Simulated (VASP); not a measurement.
Input of a VASP 6.6.1 run:

POSCAR

```
Ti
1.0
    0.0000000000      1.9274257623      1.9274257623
    1.9274257623      0.0000000000      1.9274257623
    1.9274257623      1.9274257623      0.0000000000
Ti
1
Direct
    0.0000000000      0.0000000000      0.0000000000
```

INCAR.step1

```
SYSTEM = Ti
PREC = Accurate
ENCUT = 600
ISMEAR = 0
SIGMA = 0.1
LREAL = .FALSE.
LASPH = .TRUE.
NELM = 60
GGA = PE
ALGO = Normal
EDIFF = 1E-4
LWAVE = .TRUE.
LCHARG = .FALSE.
```

INCAR.step2

```
SYSTEM = Ti
PREC = Accurate
ENCUT = 600
EDIFF = 1E-7
ISMEAR = 0
SIGMA = 0.1
LREAL = .FALSE.
LASPH = .TRUE.
NELM = 60
ALGO = Normal
ISIF = 3
LWAVE = .FALSE.
LCHARG = .FALSE.
METAGGA = R2SCAN
LMIXTAU = .TRUE.
IBRION = 2
NSW = 70
EDIFFG = -0.008
PSTRESS = 300.0
ISTART = 1
```

File KPOINTS:

```
Automatic mesh
0
G
  18 18 18
  0 0 0
```

Potentials or basis: VASP PAW PBE potentials, release 64 (Ti_sv).

Launch:

```console
$ cat potpaw_PBE.64/Ti_sv/POTCAR > POTCAR
$ cp INCAR.step1 INCAR
$ mpirun -np 1 vasp_std > vasp.out
$ cp INCAR.step2 INCAR
$ mpirun -np 1 vasp_std > vasp.out
```

Question: Estimate the relaxed cell.

Answer: a = 2.724 Å, b = 2.724 Å, c = 2.724 Å, α = 60.00°, β = 60.00°, γ = 60.00°.

Question: What does it give for the relaxed volume?

Answer: 14.30 Å³/atom.

Question: Predict the space group after relaxing (to 0.1 Å).

Answer: Fm-3m (No. 225).

Final structure:
```
Ti
1.0
     0.00000    1.92643    1.92643
     1.92643    0.00000    1.92643
     1.92643    1.92643    0.00000
Ti
1
Direct
  0.00000 0.00000 0.00000
```

Caveat: the cell is relaxed towards a set pressure, so the run minimises the enthalpy, not the energy; the PAW data sets were made with another functional, which shifts forces and pressure a little.

The r2SCAN cell relaxation behind this took 4.5 min on one MPI rank of Intel Xeon 6975P-C (Granite Rapids). The host was shared, so the time is rough.
